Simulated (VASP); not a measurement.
# Cs5I2 (P6/mmm) in VASP: further runs

The runs below take Cs5I2 through relaxation of cell and atoms, single point, with PBE.

Everything below comes from runs of VASP 6.6.1. Logs are shortened: lines on timing, memory, paths and dates and some standing lists are left out, and cuts for length are marked.

## (1) The cell of the first run

Symmetry: P6/mmm, No. 191, hexagonal system. Conventional cell: a = 6.067 Å, b = 6.067 Å, c = 11.438 Å, α = 90.00°, β = 90.00°, γ = 120.00°. Within 4.5 Å of Cs (site symmetry 3m) lie 4 Cs at 3.45 to 3.50 Å and 1 I at 3.99 Å. Within 4.6 Å of Cs (site symmetry 6/mmm) lie 6 I at 3.50 Å. I (site symmetry -6m2) has 3 I at 3.50 Å and 5 Cs at 3.50 to 3.99 Å within 4.6 Å.

The cell was generated, and may not be a known phase.

## (2) Relaxation of cell and atoms, PBE

The input, INCAR:

```
SYSTEM = Cs5I2
ALGO = Normal
EDIFF = 1E-6
EDIFFG = -0.04
ENCUT = 600
GGA = PE
IBRION = 2
ISIF = 3
ISMEAR = 0
LASPH = .True.
LCHARG = .False.
LREAL = .False.
LWAVE = .False.
NELM = 100
NSW = 90
PREC = Accurate
SIGMA = 0.1
```

The input, KPOINTS:

```
k-points
0
Gamma
  3 3 2
  0 0 0
```

The input, POSCAR:

```
Cs5I2
1.0
    6.0674221200      0.0000000000      0.0000000000
   -3.0337110600      5.2545416900      0.0000000000
    0.0000000000      0.0000000000     11.4383157700
Cs I
5 2
Direct
    0.3333333300      0.6666666700      0.3491878400
    0.3333333300      0.6666666700      0.6508121600
    0.6666666700      0.3333333300      0.6508121600
    0.6666666700      0.3333333300      0.3491878400
    0.0000000000      0.0000000000      0.0000000000
    0.3333333300      0.6666666700      0.0000000000
    0.6666666700      0.3333333300      0.0000000000
```

Potentials or basis: VASP PAW PBE potentials, release 64 (Cs_sv, I).

On the command line:

```
$ cat potpaw_PBE.64/Cs_sv/POTCAR potpaw_PBE.64/I/POTCAR > POTCAR
$ mpirun -np 1 vasp_std > vasp.out
```

OUTCAR:

```text
SYSTEM = Cs5I2
   EDIFF = 1E-6
   EDIFFG = -0.04
   ENCUT = 600
   GGA = PE
   IBRION = 2
   ISIF = 3
   ISMEAR = 0
   LASPH = .True.
   LREAL = .False.
   NELM = 100
   NSW = 90
   PREC = Accurate

 ion  position               nearest neighbor table
   1  0.333  0.667  0.349-
   2  0.333  0.667  0.651-
   3  0.667  0.333  0.651-
   4  0.667  0.333  0.349-
   5  0.000  0.000  0.000-
   6  0.333  0.667  0.000-   7 3.50   7 3.50   7 3.50
   7  0.667  0.333  0.000-   6 3.50   6 3.50   6 3.50

  LATTYP: Found a hexagonal cell.
 ALAT       =     6.0674221200
 C/A-ratio  =     1.8852019101

  Lattice vectors:

 A1 = (   6.0674221200,   0.0000000000,   0.0000000000)
 A2 = (  -3.0337110600,   5.2545416900,   0.0000000000)
 A3 = (   0.0000000000,   0.0000000000,  11.4383157700)

Analysis of symmetry for initial positions (statically):
=====================================================================
 Subroutine PRICEL returns:
 Original cell was already a primitive cell.

 Routine SETGRP: Setting up the symmetry group for a
 hexagonal supercell.

 Subroutine GETGRP returns: Found 24 space group operations
 (whereof 24 operations were pure point group operations)
 out of a pool of 24 trial point group operations.

The static configuration has the point symmetry D_6h.

Analysis of symmetry for dynamics (positions and initial velocities):
=====================================================================
 Subroutine PRICEL returns:
 Original cell was already a primitive cell.

 Routine SETGRP: Setting up the symmetry group for a
 hexagonal supercell.

 Subroutine GETGRP returns: Found 24 space group operations
 (whereof 24 operations were pure point group operations)
 out of a pool of 24 trial point group operations.

The dynamic configuration has the point symmetry D_6h.

 Subroutine INISYM returns: Found 24 space group operations
 (whereof 24 operations are pure point group operations),
 and found     1 'primitive' translations

----------------------------------------------------------------------------------------

                                     Primitive cell

  volume of cell :     364.6709

  direct lattice vectors                    reciprocal lattice vectors
     6.067422120  0.000000000  0.000000000     0.164814641  0.095155778  0.000000000
[... 77 lines left out ...]
   EDIFF  = 0.1E-05   stopping-criterion for ELM
   LREAL  =      F    real-space projection
   EDIFFG = -.4E-01   stopping-criterion for IOM
   NSW    =     90    number of steps for IOM
   IBRION =      2    ionic relax: 0-MD 1-quasi-New 2-CG
   NFREE  =      1    steps in history (QN), initial steepest desc. (CG)
   ISIF   =      3    stress and relaxation
   ISYM   =      2    0-nonsym 1-usesym 2-fastsym
   POTIM  = 0.5000    time-step for ionic-motion
   TEBEG  =    0.0;   TEEND  =   0.0 temperature during run
   PSTRESS=    0.0 pullay stress
   NELECT =      59.0000    total number of electrons
   NUPDOWN=      -1.0000    fix difference up-down
   EMIN   =  10.00;   EMAX   =-10.00  energy-range for DOS
   EFERMI =   0.00;   METHOD = LEGACY
   ISMEAR =     0;   SIGMA  =   0.10  broadening in eV -4-tet -1-fermi 0-gaus
   EFERMI_NEDOS =   21; number of points for ismear=-14 and -15
   IALGO  =     38    algorithm
   IMIX   =      4    mixing-type and parameters
     AMIX     =   0.40;   BMIX     =  1.00
     AMIX_MAG =   1.60;   BMIX_MAG =  1.00
  volume/ion in A,a.u.               =      52.10       351.56
  Fermi-wavevector in a.u.,A,eV,Ry     =   0.892055  1.685740 10.827009  0.795763
  Thomas-Fermi vector in A             =   2.013955
   LORBIT       =      0    0 simple, 1 ext, 2 COOP (PROOUT), +10 PAW based schemes
   GGA     = PE    functional components
   LHFCALC =     F    Hartree Fock is set to
   AEXX    =    0.0000 exact exchange contribution
   IVDW    =     0    specifies the selected vdW correction
   LEPSILON=     F    determine dielectric tensor
   LRPA    =     F    only Hartree local field effects (RPA)
 conjugate gradient relaxation of ions
 non-spin polarized calculation
 Gauss-broadening in eV      SIGMA  =   0.10
  energy-cutoff  :      600.00
  volume of cell :      364.67
 maximum number of plane-waves:     12198
   NGX = 25   NGY = 25   NGZ = 45

--------------------------------------- Ionic step        1  -------------------------------------------

 number of electron      59.0000006 magnetization

 Free energy of the ion-electron system (eV)
  ---------------------------------------------------
  ext. energy  EPLUGINS =         0.00000000
  ---------------------------------------------------
  free energy    TOTEN  =        -7.72760092 eV

  energy without entropy =       -7.69780481  energy(sigma->0) =       -7.71270286

------------------------ aborting loop because EDIFF is reached ----------------------------------------

  FORCE on cell =-STRESS in cart. coord.  units (eV):
  Direction    XX          YY          ZZ          XY          YZ          ZX
  --------------------------------------------------------------------------------------
  -------------------------------------------------------------------------------------
  Total       15.4910454     15.4910454     -0.2660485      0.0000000      0.0000000      0.0000000
  in kB       68.0597227     68.0597227     -1.1688808      0.0000000      0.0000000      0.0000000
  external PRESSURE =      44.9835215 kB  Pullay stress =       0.0000000 kB
[... 104 lines left out ...]
  FREE ENERGIE OF THE ION-ELECTRON SYSTEM (eV)
  ---------------------------------------------------
  free  energy   TOTEN  =       -10.5752887285 eV

  energy  without entropy=      -10.5203260580  energy(sigma->0) =      -10.54780739

[... ionic steps 4 to 11 ...]

--------------------------------------- Ionic step       12  -------------------------------------------

 number of electron      58.9999982 magnetization

------------------------ aborting loop because EDIFF is reached ----------------------------------------
[... 77 lines left out ...]
--------------------------------------- Ionic step       14  -------------------------------------------

 number of electron      59.0000022 magnetization

 Free energy of the ion-electron system (eV)
  ---------------------------------------------------
  ext. energy  EPLUGINS =         0.00000000
  ---------------------------------------------------
  free energy    TOTEN  =       -11.70309859 eV

  energy without entropy =      -11.66792036  energy(sigma->0) =      -11.68550947

 E-fermi :   0.8867     XC(G=0):  -5.4733

 val. band max:        0.8819918708   @ k =   0.3333   0.3333   0.0000
 cond. band min:       0.9277683767   @ k =   0.3333   0.3333   0.5000
 fundamental gap:      0.0457765058
 Fermi energy:         0.8866990868

 k-point     1 :       0.0000    0.0000    0.0000
  band No.  band energies     occupation
      1     -23.1741      2.00000
      2     -23.1712      2.00000
      3     -23.1455      2.00000
      4     -23.1427      2.00000
      5     -23.0700      2.00000
      6     -12.1902      2.00000
[... 251 lines left out ...]
  FREE ENERGIE OF THE ION-ELECTRON SYSTEM (eV)
  ---------------------------------------------------
  free  energy   TOTEN  =       -11.7030985872 eV

  energy  without entropy=      -11.6679203551  energy(sigma->0) =      -11.68550947

 reached required accuracy - stopping structural energy minimisation
```

OSZICAR:

```text
N       E                     dE             d eps       ncg     rms          rms(c)
DAV:   1     0.490289674855E+03    0.49029E+03   -0.24663E+04   420   0.153E+03
DAV:   2     0.524739385543E+02   -0.43782E+03   -0.43082E+03   564   0.239E+02
DAV:   3    -0.747261833647E+01   -0.59947E+02   -0.59617E+02   488   0.943E+01
[... 163 lines left out ...]
DAV:   5    -0.117030505046E+02    0.68084E-03   -0.21623E-03   500   0.174E-01    0.470E-02
DAV:   6    -0.117030821515E+02   -0.31647E-04   -0.10992E-04   457   0.382E-02    0.209E-02
DAV:   7    -0.117030974773E+02   -0.15326E-04   -0.30353E-05   505   0.216E-02    0.442E-03
DAV:   8    -0.117030984804E+02   -0.10031E-05   -0.17911E-06   354   0.503E-03    0.279E-03
DAV:   9    -0.117030985872E+02   -0.10675E-06   -0.14438E-06   298   0.449E-03
  14 F= -.11703099E+02 E0= -.11685509E+02  d E =-.100123E-01
```

Run time: 8.9 min. Hardware: 1 thread of AMD EPYC 9R45 (Zen 5), shared host; peak memory 0.54 GiB.

Results:

| Property | Result |
| --- | --- |
| Free energy | -11.7031 eV |
| Relaxed volume | 97.35 Å³/atom |
| Relaxed cell | a = 7.982 Å, b = 7.982 Å, c = 12.351 Å, α = 90.00°, β = 90.00°, γ = 120.00° |
| Space group after relaxing (to 0.1 Å) | P6/mmm (No. 191) |
| Energy gained by relaxing | 567.9 meV/atom |
| Ionic steps | 14 |
| Pressure after relaxing | 0.0 GPa |
| Largest force after relaxing | 0.018 eV/Å |
| Band gap on the k mesh | zero (an odd number of electrons rules out a gap without spin polarisation) |

Forces in eV/Å, atoms in the order of the input:
```
Cs   0.000  0.000 -0.018
Cs   0.000  0.000  0.018
Cs   0.000  0.000  0.018
Cs   0.000  0.000 -0.018
Cs   0.000  0.000  0.000
I    0.000  0.000  0.000
I    0.000  0.000  0.000
```

Step by step:
| step | energy change (eV) | largest force (eV/Å) | pressure (GPa) | volume (Å³) |
| --- | --- | --- | --- | --- |
| 1 | 0.0000 | 0.9891 | 4.50 | 364.67 |
| 2 | -2.2084 | 0.8848 | 1.43 | 445.87 |
| 3 | -2.8477 | 0.8661 | 0.83 | 503.66 |
| 4 | -3.4107 | 0.6791 | 0.08 | 629.55 |
| 5 | -3.4467 | 0.6448 | -0.01 | 660.97 |
| 6 | -3.4590 | 0.6241 | -0.05 | 682.88 |
| 7 | -3.5691 | 0.5213 | -0.05 | 682.52 |
| 8 | -3.7987 | 0.2646 | 0.01 | 681.37 |
| 9 | -3.8827 | 0.2219 | 0.30 | 678.67 |
| 10 | -3.9081 | 0.0563 | 0.17 | 679.60 |
| 11 | -3.9541 | 0.1063 | -0.15 | 714.75 |
| 12 | -3.9655 | 0.0627 | -0.06 | 703.32 |
| 13 | -3.9713 | 0.0469 | -0.04 | 695.82 |
| 14 | -3.9755 | 0.0179 | 0.01 | 681.43 |

Final structure:
```
Cs I
1.0
     7.98165    0.00000    0.00000
    -3.99082    6.91231    0.00000
     0.00000    0.00000   12.35102
Cs I
5 2
Direct
  0.33333 0.66667 0.29402
  0.33333 0.66667 0.70598
  0.66667 0.33333 0.70598
  0.66667 0.33333 0.29402
  0.00000 0.00000 0.00000
  0.33333 0.66667 0.00000
  0.66667 0.33333 0.00000
```

Caveat: the k points lie up to 0.30 Å⁻¹ apart in the final cell, too coarse for converged energies and pressures of a metal; the volume moved by over 15 % at a fixed basis, so the end points are rough; spin-orbit coupling is left out, which moves the levels of the heavy elements.

## (3) Single point, PBE

This run uses another cell than the first one, of 97.70 Å³/atom.

The input, INCAR:

```
SYSTEM = Cs5I2
PREC = Accurate
ENCUT = 520
EDIFF = 1E-6
ISMEAR = 0
SIGMA = 0.1
LREAL = .False.
LASPH = .True.
NELM = 100
ALGO = Normal
ISIF = 2
LWAVE = .False.
LCHARG = .False.
GGA = PE
NBANDS = 38
```

The input, KPOINTS:

```
regular mesh
0
Gamma
  6 6 4
  0 0 0
```

The input, POSCAR:

```
Cs5I2
1.0
    7.9856419852      0.0000000000      0.0000000000
   -3.9928209926      6.9157688247      0.0000000000
    0.0000000000      0.0000000000     12.3833002307
Cs I
5 2
Direct
    0.3333333333      0.6666666667      0.2927502497
    0.3333333333      0.6666666667      0.7072497503
    0.6666666667      0.3333333333      0.7072497503
    0.6666666667      0.3333333333      0.2927502497
    0.0000000000      0.0000000000      0.0000000000
    0.3333333333      0.6666666667      0.0000000000
    0.6666666667      0.3333333333      0.0000000000
```

Potentials or basis: VASP PAW PBE potentials, release 64 (Cs_sv, I).

On the command line:

```
$ cat potpaw_PBE.64/Cs_sv/POTCAR potpaw_PBE.64/I/POTCAR > POTCAR
$ mpirun -np 1 vasp_std > vasp.out
```

Run time: 4.7 min. Hardware: 1 thread of AMD EPYC 9R45 (Zen 5), shared host; peak memory 0.89 GiB.

The run converged. Its results:

| Item | Value |
| --- | --- |
| Free energy | -11.7730 eV |
| Pressure | 0.0 GPa |
| Largest force | 0.008 eV/Å |
| Band gap on the k mesh | zero (an odd number of electrons rules out a gap without spin polarisation) |

Forces on the atoms (eV/Å):
```
Cs   0.000  0.000  0.008
Cs   0.000  0.000 -0.008
Cs   0.000  0.000 -0.008
Cs   0.000  0.000  0.008
Cs   0.000  0.000  0.000
I    0.000  0.000  0.000
I    0.000  0.000  0.000
```

Levels at points of the mesh, in eV from the Fermi level:
```csv
k point,band 26,band 27,band 28,band 29,band 30,band 31,band 32,band 33,band 34,band 35
"(0.00, 0.00, 0.00)",-3.19,-2.74,-2.74,-1.22,-0.28,0.51,1.27,1.27,1.29,1.29
"(0.50, 0.00, 0.00)",-3.28,-2.88,-2.66,-0.37,-0.16,0.53,0.54,0.68,1.01,1.23
"(0.00, 0.00, 0.50)",-3.21,-2.74,-2.74,-0.99,-0.65,0.99,1.16,1.16,1.20,1.20
"(0.50, 0.00, 0.50)",-3.31,-2.88,-2.66,-0.23,-0.03,0.35,0.48,0.73,0.92,1.21
```

Caveat: spin-orbit coupling is left out, which moves the levels of the heavy elements.

The gap in the log of VASP goes by the Fermi energy; the results here count the filled bands.